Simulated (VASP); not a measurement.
# Ta2O5 (I4/mmm) in VASP: a series of runs, part 2 of 2

VASP 6.6.1. The steps go on from the part before.

### 3 Single point, LDA

This run uses another cell than the first one, of 17.02 Å³/atom.

The input, INCAR:

```
SYSTEM = Ta2O5
PREC     = Accurate       ! precision mode
ENCUT    = 600            ! plane-wave cutoff, eV
EDIFF    = 1E-6           ! SCF threshold, eV
ISMEAR   = 0              ! smearing method
SIGMA    = 0.05           ! smearing width, eV
LREAL    = .FALSE.        ! projectors in reciprocal space
LASPH    = .TRUE.         ! aspherical terms in the spheres
NELM     = 120            ! most SCF steps
ALGO     = Normal         ! electronic algorithm
ISIF     = 2              ! what is computed and relaxed
LWAVE    = .FALSE.        ! write WAVECAR
LCHARG   = .FALSE.        ! write CHGCAR
NBANDS   = 35             ! bands
GGA_COMPAT= .FALSE.
```

The input, KPOINTS:

```
Automatic mesh
0
G
  8 8 8
  0 0 0
```

The input, POSCAR:

```
Ta2O5
1.0
   -2.5417500000      2.5417500000      4.6090000000
    2.5417500000     -2.5417500000      4.6090000000
    2.5417500000      2.5417500000     -4.6090000000
Ta O
2 5
Direct
    0.1963721092      0.1963721092      0.0000000000
    0.8036278908      0.8036278908      0.0000000000
    0.0000000000      0.0000000000      0.0000000000
    0.5000000000      0.0000000000      0.0000000000
    0.0000000000      0.5000000000      0.0000000000
    0.0000000000      0.0000000000      0.5000000000
    0.5000000000      0.5000000000      0.5000000000
```

Potentials or basis: VASP PAW LDA potentials, release 64 (Ta_pv, O).

On the command line:

```bash
$ cat potpaw_LDA.64/Ta_pv/POTCAR potpaw_LDA.64/O/POTCAR > POTCAR
$ mpirun -np 1 vasp_std > vasp.out
```

OUTCAR:

```text
SYSTEM = Ta2O5
   PREC = Accurate
   ENCUT = 600
   EDIFF = 1E-6
   ISMEAR = 0
   LREAL = .FALSE.
   LASPH = .TRUE.
   NELM = 120
   ISIF = 2

 ion  position               nearest neighbor table
   1  0.196  0.196  0.000-   3 1.81   4 1.86   5 1.86   7 1.86   6 1.86
   2  0.804  0.804  0.000-   3 1.81   4 1.86   5 1.86   6 1.86   7 1.86
   3  0.000  0.000  0.000-   1 1.81   2 1.81
   4  0.500  0.000  0.000-   1 1.86   2 1.86
   5  0.000  0.500  0.000-   1 1.86   2 1.86
   6  0.000  0.000  0.500-   1 1.86   2 1.86
   7  0.500  0.500  0.500-   2 1.86   1 1.86

  LATTYP: Found a body centered tetragonal cell.
 ALAT       =     5.0835000000
 C/A-ratio  =     1.8133175961

  Lattice vectors:

 A1 = (  -2.5417500000,   2.5417500000,   4.6090000000)
 A2 = (   2.5417500000,  -2.5417500000,   4.6090000000)
 A3 = (   2.5417500000,   2.5417500000,  -4.6090000000)

Analysis of symmetry for initial positions (statically):
=====================================================================
 Subroutine PRICEL returns:
 Original cell was already a primitive cell.
[... 184 lines left out ...]
 fundamental gap:      1.6324762474
 Fermi energy:         0.6165461827

 k-point     1 :       0.0000    0.0000    0.0000
  band No.  band energies     occupation
      1     -34.5520      2.00000
      2     -34.3680      2.00000
      3     -34.2794      2.00000
      4     -34.2794      2.00000
      5     -34.1064      2.00000
      6     -34.1064      2.00000
[... 901 lines left out ...]
     34       6.6344      0.00000
     35       6.9499      0.00000

 [... further k-points ...]

------------------------ aborting loop because EDIFF is reached ----------------------------------------

  FORCE on cell =-STRESS in cart. coord.  units (eV):
  Direction    XX          YY          ZZ          XY          YZ          ZX
  --------------------------------------------------------------------------------------
  -------------------------------------------------------------------------------------
  Total       13.6114147     13.6114147     11.9955441      0.0000000     -0.0000000      0.0000000
  in kB      183.0971074    183.0971074    161.3608488      0.0000000     -0.0000000      0.0000000
  external PRESSURE =     175.8516879 kB  Pullay stress =       0.0000000 kB

 VOLUME and BASIS-vectors are now :
 -----------------------------------------------------------------------------
  energy-cutoff  :      600.00
  volume of cell :      119.11
      direct lattice vectors                 reciprocal lattice vectors
    -2.541750000  2.541750000  4.609000000     0.000000000  0.196714862  0.108483402
     2.541750000 -2.541750000  4.609000000     0.196714862  0.000000000  0.108483402
     2.541750000  2.541750000 -4.609000000     0.196714862  0.196714862  0.000000000

 POSITION                                       TOTAL-FORCE (eV/Angst)
 -----------------------------------------------------------------------------------
      0.00000      0.00000      1.81016         0.000000      0.000000      0.509644
      0.00000      0.00000      7.40784         0.000000      0.000000     -0.509644
      0.00000      0.00000      0.00000        -0.000000     -0.000000     -0.000000
     -1.27087      1.27087      2.30450        -0.000000     -0.000000     -0.000000
      1.27087     -1.27087      2.30450        -0.000000     -0.000000     -0.000000
      1.27087      1.27087     -2.30450        -0.000000     -0.000000     -0.000000
      1.27087      1.27087      2.30450        -0.000000     -0.000000     -0.000000
 -----------------------------------------------------------------------------------
    total drift:                                0.000000      0.000000     -0.000000

  FREE ENERGIE OF THE ION-ELECTRON SYSTEM (eV)
  ---------------------------------------------------
  free  energy   TOTEN  =       -72.3255549484 eV

  energy  without entropy=      -72.3255549484  energy(sigma->0) =      -72.32555495
```

Wall time 10 min (1 thread of Oxide Virtual Turin-like, shared host); peak memory 0.38 GiB.

Results:

```yaml
Free_energy: -72.3256 eV
Pressure: 17.6 GPa
Largest_force: 0.510 eV/Å
Band_gap_on_the_k_mesh: 1.63 eV
```

Forces on the atoms (eV/Å):
```
Ta   0.000  0.000  0.510
Ta   0.000  0.000 -0.510
O    0.000  0.000  0.000
O    0.000  0.000  0.000
O    0.000  0.000  0.000
O    0.000  0.000  0.000
O    0.000  0.000  0.000
```

Stress tensor (GPa, compression positive):
```
18.31  0.00  0.00
 0.00 18.31  0.00
 0.00  0.00 16.14
```

Levels at points of the mesh, in eV from the valence-band top:
```
           k point  band 24  band 25  band 26  band 27  band 28  band 29
(0.00, 0.00, 0.00)    -1.28    -1.28     0.00     1.63     2.09     2.09
(0.50, 0.00, 0.00)    -2.35    -0.95    -0.93     3.36     4.06     4.37
(0.50, 0.50, 0.00)    -2.54    -2.16    -2.14     2.11     4.22     4.35
(0.50, 0.50, 0.50)    -1.35    -1.35     0.00     1.81     4.31     4.31
```

Caveat: the cell stands under pressure; spin-orbit coupling is left out, which moves the levels of the heavy elements.

### 4 Single point, LDA

This run uses another cell than the first one, of 17.31 Å³/atom.

The input, INCAR:

```
PREC = Accurate
ENCUT = 600
EDIFF = 1E-6
ISMEAR = 0
SIGMA = 0.05
LREAL = False
LASPH = True
NELM = 120
ALGO = Normal
ISIF = 2
LWAVE = False
LCHARG = True
LELF = True
LVHAR = True
NBANDS = 35
GGA_COMPAT = False
```

The input, KPOINTS:

```
regular mesh
0
Gamma
  8 8 8
```

POSCAR: that of step 3 with these lines changed.

```diff
@@ -2,5 +2,5 @@
 1.0
-   -2.5417500000      2.5417500000      4.6090000000
-    2.5417500000     -2.5417500000      4.6090000000
-    2.5417500000      2.5417500000     -4.6090000000
+   -2.5417500000      2.5417500000      4.6884500000
+    2.5417500000     -2.5417500000      4.6884500000
+    2.5417500000      2.5417500000     -4.6884500000
 Ta O
```

On the command line:

```bash
$ cat potpaw_LDA.64/Ta_pv/POTCAR potpaw_LDA.64/O/POTCAR > POTCAR
$ mpirun -np 1 vasp_std > vasp.out
```

Wall time 11 min (1 thread of Oxide Virtual Turin-like, shared host); peak memory 0.38 GiB.

The run converged. Its results:

- Free energy: -72.4941 eV
- Pressure: 14.3 GPa
- Largest force: 0.631 eV/Å
- Band gap on the k mesh: 1.62 eV

Forces in eV/Å, atoms in the order of the input:
```
Ta   0.000  0.000 -0.631
Ta   0.000  0.000  0.631
O    0.000  0.000  0.000
O    0.000  0.000  0.000
O    0.000  0.000  0.000
O    0.000  0.000  0.000
O    0.000  0.000  0.000
```

Stress tensor (GPa, compression positive):
```
16.67  0.00  0.00
 0.00 16.67  0.00
 0.00  0.00  9.66
```

Levels at points of the mesh, in eV from the valence-band top:
```
           k point  band 24  band 25  band 26  band 27  band 28  band 29
(0.00, 0.00, 0.00)    -1.29    -1.29     0.00     1.62     2.08     2.08
(0.50, 0.00, 0.00)    -2.33    -0.95    -0.93     3.32     4.04     4.34
(0.50, 0.50, 0.00)    -2.54    -2.17    -2.16     2.10     4.17     4.20
(0.50, 0.50, 0.50)    -1.36    -1.36     0.00     1.78     4.17     4.17
```

Caveat: the stress differs along the axes, from 10 to 17 GPa; spin-orbit coupling is left out, which moves the levels of the heavy elements. A k mesh can miss the band edges.

### 5 Single point, LDA

This run uses another cell than the first one, of 17.33 Å³/atom.

The input, INCAR:

```
SYSTEM = Ta2O5
  PREC = Accurate
  ENCUT = 600
  EDIFF = 1E-6
  ISMEAR = 0
  SIGMA = 0.05
  LREAL = .False.
  LASPH = .True.
  NELM = 120
  ALGO = Normal
  ISIF = 2
  LWAVE = .False.
  LCHARG = .False.
  GGA = CA
  NBANDS = 35
  GGA_COMPAT = .False.
```

The input, KPOINTS:

```
Automatic mesh
0
Gamma
  8 8 8
  0 0 0
```

POSCAR: that of step 4 with these lines changed.

```diff
@@ -2,5 +2,5 @@
 1.0
-   -2.5417500000      2.5417500000      4.6884500000
-    2.5417500000     -2.5417500000      4.6884500000
-    2.5417500000      2.5417500000     -4.6884500000
+   -2.4810000000      2.4810000000      4.9268500000
+    2.4810000000     -2.4810000000      4.9268500000
+    2.4810000000      2.4810000000     -4.9268500000
 Ta O
```

On the command line:

```bash
$ cat potpaw_LDA.64/Ta_pv/POTCAR potpaw_LDA.64/O/POTCAR > POTCAR
$ mpirun -np 1 vasp_std > vasp.out
```

Run time: 13 min. Hardware: 1 thread of Oxide Virtual Turin-like, shared host; peak memory 0.38 GiB.

It converged, with:

* Free energy: -71.8077 eV
* Pressure: 18.7 GPa
* Largest force: 5.036 eV/Å
* Band gap on the k mesh: 1.61 eV

Forces on the atoms (eV/Å):
```
Ta   0.000  0.000 -5.036
Ta   0.000  0.000  5.036
O    0.000  0.000  0.000
O    0.000  0.000  0.000
O    0.000  0.000  0.000
O    0.000  0.000  0.000
O    0.000  0.000  0.000
```

Stress tensor (GPa, compression positive):
```
28.68  0.00  0.00
 0.00 28.68  0.00
 0.00  0.00 -1.26
```

Levels at points of the mesh, in eV from the valence-band top:
```csv
k point,band 24,band 25,band 26,band 27,band 28,band 29
"(0.00, 0.00, 0.00)",-1.38,-1.38,0.00,1.61,2.24,2.24
"(0.50, 0.00, 0.00)",-2.31,-1.03,-1.00,3.43,4.31,4.48
"(0.50, 0.50, 0.00)",-2.58,-2.23,-2.17,2.20,3.96,4.15
"(0.50, 0.50, 0.50)",-1.47,-1.47,0.00,1.73,3.98,3.98
```

Caveat: the stress differs along the axes, from -1 to 29 GPa; spin-orbit coupling is left out, which moves the levels of the heavy elements; forces of over 1 eV/Å act on the atoms, so gaps and moduli don't describe the material at rest. A k mesh can miss the band edges.

### 6 Overview

```csv
cell,gap on the mesh (eV),pressure (GPa),largest force (eV/Å)
"a = 5.984 Å, angles 131.0, 131.0, 71.8°, 7 atoms",1.63,21.5,4.40
"a = 5.845 Å, angles 128.4, 128.4, 75.9°, 7 atoms",1.63,17.6,0.51
"a = 5.908 Å, angles 129.0, 129.0, 75.0°, 7 atoms",1.62,14.3,0.63
"a = 6.049 Å, angles 131.6, 131.6, 70.9°, 7 atoms",1.61,18.7,5.04
```

Alike in all rows: task single point; level LDA; potentials or basis VASP PAW LDA potentials, release 64 (Ta_pv, O); no spin polarisation; k mesh 8 × 8 × 8; cutoff (eV) 600; smearing gaussian 0.05 eV.

Caveats: spin-orbit coupling is left out, which moves the levels of the heavy elements; forces of over 1 eV/Å act on the atoms, so gaps and moduli don't describe the material at rest (at least some runs); the stress differs along the axes, from 3 to 31 GPa (at least some runs); the cell stands under pressure (at least some runs); the stress differs along the axes, from 10 to 17 GPa (at least some runs); the stress differs along the axes, from -1 to 29 GPa (at least some runs).

Total energies depend on the potentials used, so only differences within one code and one set of settings carry meaning.
